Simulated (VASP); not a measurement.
# YMn3 (Pm-3m) in VASP: notebook, part 2 of 2

VASP 6.6.1. The steps go on from the part before.

## (4) Relaxation of cell and atoms, PBE, collinear spin, ferromagnetic start

INCAR

```
PREC = Accurate
ENCUT = 500
EDIFF = 1E-7
ISMEAR = 0
SIGMA = 0.1
LREAL = False
LASPH = True
NELM = 200
ALGO = Normal
ISIF = 3
LWAVE = False
LCHARG = False
ISPIN = 2
MAGMOM = 4 4 4 0
LORBIT = 11
LMAXMIX = 4
GGA = PE
IBRION = 2
NSW = 80
EDIFFG = -0.01
GGA_COMPAT = False
NELMIN = 4
```

KPOINTS

```
Automatic mesh
0
Gamma
  10 10 10
```

POSCAR

```
YMn3
1.0
    4.1008586498      0.0000000000      0.0000000000
    0.0000000000      4.1008586498      0.0000000000
    0.0000000000      0.0000000000      4.1008586498
Mn Y
3 1
Direct
    0.0000000000      0.5000000000      0.5000000000
    0.5000000000      0.0000000000      0.5000000000
    0.5000000000      0.5000000000      0.0000000000
    0.0000000000      0.0000000000      0.0000000000
```

Potentials or basis: VASP PAW PBE potentials, release 64 (Mn_pv, Y_sv).

Run with:

```
cat potpaw_PBE.64/Mn_pv/POTCAR potpaw_PBE.64/Y_sv/POTCAR > POTCAR
mpirun -np 1 vasp_std > vasp.out
```

OUTCAR:

```text
PREC = Accurate
   ENCUT = 500
   EDIFF = 1E-7
   ISMEAR = 0
   LREAL = False
   LASPH = True
   NELM = 200
   ISIF = 3
   ISPIN = 2
   LORBIT = 11
   GGA = PE
   IBRION = 2
   NSW = 80
   EDIFFG = -0.01
   NELMIN = 4

 ion  position               nearest neighbor table
   1  0.000  0.500  0.500-   2 2.90   3 2.90   4 2.90   3 2.90   4 2.90   2 2.90   4 2.90   4 2.90
                             2 2.90   3 2.90   3 2.90   2 2.90
   2  0.500  0.000  0.500-   1 2.90   3 2.90   4 2.90   3 2.90   4 2.90   1 2.90   3 2.90   3 2.90
                             1 2.90   4 2.90   4 2.90   1 2.90
   3  0.500  0.500  0.000-   1 2.90   2 2.90   4 2.90   1 2.90   2 2.90   2 2.90   4 2.90   2 2.90
                             1 2.90   4 2.90   1 2.90   4 2.90
   4  0.000  0.000  0.000-   1 2.90   2 2.90   3 2.90   1 2.90   2 2.90   1 2.90   3 2.90   1 2.90
                             2 2.90   3 2.90   2 2.90   3 2.90

  LATTYP: Found a simple cubic cell.
 ALAT       =     4.1008586498

  Lattice vectors:

 A1 = (   4.1008586498,   0.0000000000,   0.0000000000)
 A2 = (   0.0000000000,   4.1008586498,   0.0000000000)
 A3 = (   0.0000000000,   0.0000000000,   4.1008586498)

Analysis of symmetry for initial positions (statically):
=====================================================================
 Subroutine PRICEL returns:
 Original cell was already a primitive cell.

 Routine SETGRP: Setting up the symmetry group for a
 simple cubic supercell.

 Subroutine GETGRP returns: Found 48 space group operations
 (whereof 48 operations were pure point group operations)
 out of a pool of 48 trial point group operations.

The static configuration has the point symmetry O_h .

Analysis of symmetry for dynamics (positions and initial velocities):
=====================================================================
 Subroutine PRICEL returns:
 Original cell was already a primitive cell.

 Routine SETGRP: Setting up the symmetry group for a
 simple cubic supercell.

 Subroutine GETGRP returns: Found 48 space group operations
 (whereof 48 operations were pure point group operations)
 out of a pool of 48 trial point group operations.

The dynamic configuration has the point symmetry O_h .

Analysis of structural, dynamic, and magnetic symmetry:
=====================================================================
 Subroutine PRICEL returns:
 Original cell was already a primitive cell.

 Routine SETGRP: Setting up the symmetry group for a
 simple cubic supercell.

 Subroutine GETGRP returns: Found 48 space group operations
 (whereof 48 operations were pure point group operations)
 out of a pool of 48 trial point group operations.

The overall configuration has the point symmetry O_h .

 Subroutine INISYM returns: Found 48 space group operations
 (whereof 48 operations are pure point group operations),
 and found     1 'primitive' translations

[... 158 lines left out ...]
  Total       -0.0668373     -0.0668373     -0.0668373      0.0000000     -0.0000000     -0.0000000
  in kB       -1.5527633     -1.5527633     -1.5527633      0.0000000     -0.0000000     -0.0000000
  external PRESSURE =      -1.5527633 kB  Pullay stress =       0.0000000 kB

 VOLUME and BASIS-vectors are now :
 -----------------------------------------------------------------------------
  energy-cutoff  :      500.00
  volume of cell :       68.96
      direct lattice vectors                 reciprocal lattice vectors
     4.100858650  0.000000000  0.000000000     0.243851370  0.000000000  0.000000000
     0.000000000  4.100858650  0.000000000     0.000000000  0.243851370  0.000000000
     0.000000000  0.000000000  4.100858650     0.000000000  0.000000000  0.243851370

 POSITION                                       TOTAL-FORCE (eV/Angst)
 -----------------------------------------------------------------------------------
      0.00000      2.05043      2.05043         0.000000      0.000000      0.000000
      2.05043      0.00000      2.05043         0.000000      0.000000      0.000000
      2.05043      2.05043      0.00000         0.000000      0.000000      0.000000
      0.00000      0.00000      0.00000         0.000000      0.000000      0.000000
 -----------------------------------------------------------------------------------
    total drift:                                0.000000      0.000000     -0.000000

  FREE ENERGIE OF THE ION-ELECTRON SYSTEM (eV)
  ---------------------------------------------------
  free  energy   TOTEN  =       -31.9881881330 eV

  energy  without entropy=      -31.9739494021  energy(sigma->0) =      -31.98106877

--------------------------------------- Ionic step        2  -------------------------------------------

 number of electron      50.0000002 magnetization       9.6963525

 Free energy of the ion-electron system (eV)
  ---------------------------------------------------
  ext. energy  EPLUGINS =         0.00000000
  ---------------------------------------------------
  free energy    TOTEN  =       -31.98823918 eV

  energy without entropy =      -31.97399182  energy(sigma->0) =      -31.98111550

 E-fermi :   6.1535     XC(G=0): -11.5767

 val. band max:        6.1436801141   @ k =   0.4000   0.4000   0.0000
 cond. band min:       6.1594209697   @ k =   0.5000   0.4000   0.1000
 fundamental gap:      0.0157408556
 Fermi energy:         6.1534516154

 spin component 1

 k-point     1 :       0.0000    0.0000    0.0000
  band No.  band energies     occupation
      1     -43.1951      1.00000
      2     -43.1951      1.00000
      3     -43.1951      1.00000
      4     -43.1660      1.00000
      5     -43.1660      1.00000
      6     -43.1660      1.00000
[... 925 lines left out ...]
     35      10.5405      0.00000
     36      12.1003      0.00000

 [... further k-points ...]

 spin component 2

 k-point     1 :       0.0000    0.0000    0.0000
  band No.  band energies     occupation
      1     -39.7772      1.00000
      2     -39.7772      1.00000
      3     -39.7772      1.00000
      4     -39.7398      1.00000
      5     -39.7398      1.00000
      6     -39.7398      1.00000
[... 925 lines left out ...]
     35      11.3123      0.00000
     36      12.9787      0.00000

 [... further k-points ...]
[... 5 lines left out ...]
  --------------------------------------------------------------------------------------
  -------------------------------------------------------------------------------------
  Total        0.0248549      0.0248549      0.0248549     -0.0000000      0.0000000     -0.0000000
  in kB        0.5788268      0.5788268      0.5788268     -0.0000000      0.0000000     -0.0000000
  external PRESSURE =       0.5788268 kB  Pullay stress =       0.0000000 kB

 VOLUME and BASIS-vectors are now :
 -----------------------------------------------------------------------------
  energy-cutoff  :      500.00
  volume of cell :       68.80
      direct lattice vectors                 reciprocal lattice vectors
     4.097552937  0.000000000 -0.000000000     0.244048098 -0.000000000  0.000000000
     0.000000000  4.097552937  0.000000000    -0.000000000  0.244048098  0.000000000
    -0.000000000 -0.000000000  4.097552937     0.000000000 -0.000000000  0.244048098

 POSITION                                       TOTAL-FORCE (eV/Angst)
 -----------------------------------------------------------------------------------
      0.00000      2.04878      2.04878         0.000000     -0.000000      0.000000
      2.04878     -0.00000      2.04878        -0.000000     -0.000000      0.000000
      2.04878      2.04878      0.00000        -0.000000      0.000000      0.000000
      0.00000      0.00000      0.00000        -0.000000      0.000000      0.000000
 -----------------------------------------------------------------------------------
    total drift:                                0.000000      0.000000     -0.000000

  FREE ENERGIE OF THE ION-ELECTRON SYSTEM (eV)
  ---------------------------------------------------
  free  energy   TOTEN  =       -31.9882391848 eV

  energy  without entropy=      -31.9739918216  energy(sigma->0) =      -31.98111550

 reached required accuracy - stopping structural energy minimisation

 total charge

# of ion       s       p       d       f       tot
--------------------------------------------------
    1        0.339   6.203   5.006   0.000  11.548
    2        0.339   6.203   5.006   0.000  11.548
    3        0.339   6.203   5.006   0.000  11.548
    4        2.305   6.386   1.263   0.053  10.007
--------------------------------------------------
tot          3.322  24.997  16.281   0.053  44.652

 magnetization (x)

# of ion       s       p       d       f       tot
--------------------------------------------------
    1        0.005   0.005   3.216   0.000   3.226
    2        0.005   0.005   3.216   0.000   3.226
    3        0.005   0.005   3.216   0.000   3.226
    4       -0.032   0.024  -0.244   0.011  -0.241
--------------------------------------------------
tot         -0.016   0.039   9.404   0.011   9.438
```

OSZICAR:

```text
N       E                     dE             d eps       ncg     rms          rms(c)
DAV:   1     0.565908513869E+03    0.56591E+03   -0.28115E+04  8088   0.167E+03
DAV:   2     0.911738167648E+00   -0.56500E+03   -0.54541E+03  8088   0.492E+02
DAV:   3    -0.329938804714E+02   -0.33906E+02   -0.32260E+02  9160   0.126E+02
[... 22 lines left out ...]
DAV:   6    -0.319882289732E+02   -0.31393E-05   -0.12667E-05  8888   0.170E-02    0.625E-02
DAV:   7    -0.319882384206E+02   -0.94473E-05   -0.18582E-05 10444   0.194E-02    0.132E-02
DAV:   8    -0.319882392825E+02   -0.86192E-06   -0.12313E-05 11512   0.141E-02    0.692E-03
DAV:   9    -0.319882391391E+02    0.14341E-06   -0.54045E-07  7904   0.447E-03    0.480E-03
DAV:  10    -0.319882391848E+02   -0.45688E-07   -0.37881E-07  7884   0.390E-03
   2 F= -.31988239E+02 E0= -.31981116E+02  d E =-.510517E-04  mag=     9.6964
```

Wall time 6.7 min (1 thread of Oxide Virtual Turin-like, shared host); peak memory 0.31 GiB.

Results:

* Free energy: -31.9882 eV
* Relaxed volume: 17.20 Å³/atom
* Relaxed cell: a = 4.098 Å, b = 4.098 Å, c = 4.098 Å, α = 90.00°, β = 90.00°, γ = 90.00°
* Space group after relaxing (to 0.1 Å): Pm-3m (No. 221)
* Energy gained by relaxing: 0.0 meV/atom
* Ionic steps: 2
* Pressure after relaxing: 0.1 GPa
* Net moment: 9.70 μB per cell
* Site moments: Mn +3.23; Y -0.24 μB
* Valence electrons inside the program's atomic spheres: Mn 11.55; Y 10.01

Final structure:
```yaml
crystal:
  lattice:
    - [4.09755, 0.00000, 0.00000]
    - [0.00000, 4.09755, 0.00000]
    - [0.00000, 0.00000, 4.09755]
  atoms:
    - { symbol: Mn, position: [0.00000, 0.50000, 0.50000] }
    - { symbol: Mn, position: [0.50000, 0.00000, 0.50000] }
    - { symbol: Mn, position: [0.50000, 0.50000, 0.00000] }
    - { symbol: Y, position: [0.00000, 0.00000, 0.00000] }
```
